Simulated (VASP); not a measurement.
Wanted: the native input for a VASP 6.6.1 run.

```yaml
Task: single point
Functional: RPBE
Potentials_or_basis: VASP PAW PBE potentials, release 64 (Na_pv, S, F)
Cutoff: 600 eV
k_mesh: 6 × 6 × 6
Occupations: gaussian, width 0.02 eV
Spin: no spin polarisation
Dipole_correction: no
Further_INCAR_settings: ALGO = Normal; EDIFF = 1e-06; NBANDS = 25
```

The structure of Na3SF lies in POSCAR:

```
Na3SF
1.0
    4.4528260371      0.0000000000      0.0000000000
    0.0000000000      4.4528260371      0.0000000000
    0.0000000000      0.0000000000      4.4528260371
Na S F
3 1 1
Direct
    0.5000000000      0.0000000000      0.0000000000
    0.0000000000      0.5000000000      0.0000000000
    0.0000000000      0.0000000000      0.5000000000
    0.5000000000      0.5000000000      0.5000000000
    0.0000000000      0.0000000000      0.0000000000
```

The input as run:

INCAR

```
  PREC = Accurate
  ENCUT = 600
  EDIFF = 1E-6
  ISMEAR = 0
  SIGMA = 0.02
  LREAL = False
  LASPH = True
  NELM = 120
  ALGO = Normal
  ISIF = 2
  LWAVE = False
  LCHARG = False
  GGA = RP
  NBANDS = 25
  GGA_COMPAT = False
```

KPOINTS

```
regular mesh
0
Gamma
  6 6 6
```

Potentials or basis: VASP PAW PBE potentials, release 64 (Na_pv, S, F).

Run with:

```console
$ cat potpaw_PBE.64/Na_pv/POTCAR potpaw_PBE.64/S/POTCAR potpaw_PBE.64/F/POTCAR > POTCAR
$ mpirun -np 1 vasp_std > vasp.out
```

Results of the run:

```json
{
 "Pressure": "2.1 GPa",
 "Band gap on the k mesh": "2.58 eV (least direct gap 2.72 eV)"
}
```

Caveat: the PAW data sets were made with another functional, which shifts forces and pressure a little.

Run time: 43 s on 1 thread of Intel Xeon 8481C, on a shared host, peak memory 0.22 GiB.
